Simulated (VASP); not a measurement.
# Na2ClF: single point with PBE

Na2ClF:

```
F Cl Na
1.0
     1.81069    1.04540    5.92066
    -1.81069    1.04540    5.92066
     0.00000   -2.09080    5.92066
F Cl Na
1 1 2
Direct
  0.00000 0.00000 0.00000
  0.50000 0.50000 0.50000
  0.26344 0.26344 0.26344
  0.73656 0.73656 0.73656
```

* Program: VASP 6.6.1
* Task: single point
* Functional: PBE
* Potentials or basis: VASP PAW PBE potentials, release 64 (F, Cl, Na_pv)
* Cutoff: 600 eV
* k mesh: 4 × 4 × 4
* Occupations: gaussian, width 0.01 eV
* Spin: no spin polarisation
* Dipole correction: no
* Further INCAR settings: ALGO = Normal; EDIFF = 1e-06; NBANDS = 22

```json
{
 "Pressure": "1.9 GPa",
 "Largest force": "0.034 eV/Å",
 "Band gap on the k mesh": "4.33 eV"
}
```

Forces on the atoms (eV/Å):
```
F    0.000  0.000  0.000
Cl   0.000  0.000  0.000
Na   0.000  0.000 -0.034
Na   0.000  0.000  0.034
```

Stress tensor (GPa, compression positive):
```
1.85 0.00 0.00
0.00 1.85 0.00
0.00 0.00 1.93
```

Levels at points of the mesh, in eV from the valence-band top:
| k point | band 10 | band 11 | band 12 | band 13 | band 14 | band 15 | band 16 | band 17 | band 18 | band 19 |
| --- | --- | --- | --- | --- | --- | --- | --- | --- | --- | --- |
| (0.00, 0.00, 0.00) | -2.03 | -2.03 | -1.06 | 0.00 | 0.00 | 4.33 | 7.99 | 10.64 | 12.12 | 12.12 |
| (0.50, 0.00, 0.00) | -2.27 | -2.15 | -2.12 | -1.27 | -0.50 | 7.95 | 8.52 | 9.04 | 9.61 | 11.77 |
| (0.50, 0.50, 0.00) | -2.57 | -2.16 | -1.72 | -1.04 | -0.48 | 7.34 | 8.60 | 8.93 | 9.43 | 12.12 |
| (0.50, 0.50, 0.50) | -2.03 | -2.03 | -1.92 | -0.01 | -0.01 | 5.82 | 7.01 | 9.46 | 12.17 | 12.17 |

Wall time 66 s on 1 thread of Intel(R) Xeon(R) Processor (Emerald Rapids) (shared host), peak memory 0.32 GiB.

Caveat: the k points lie up to 0.51 Å⁻¹ apart.
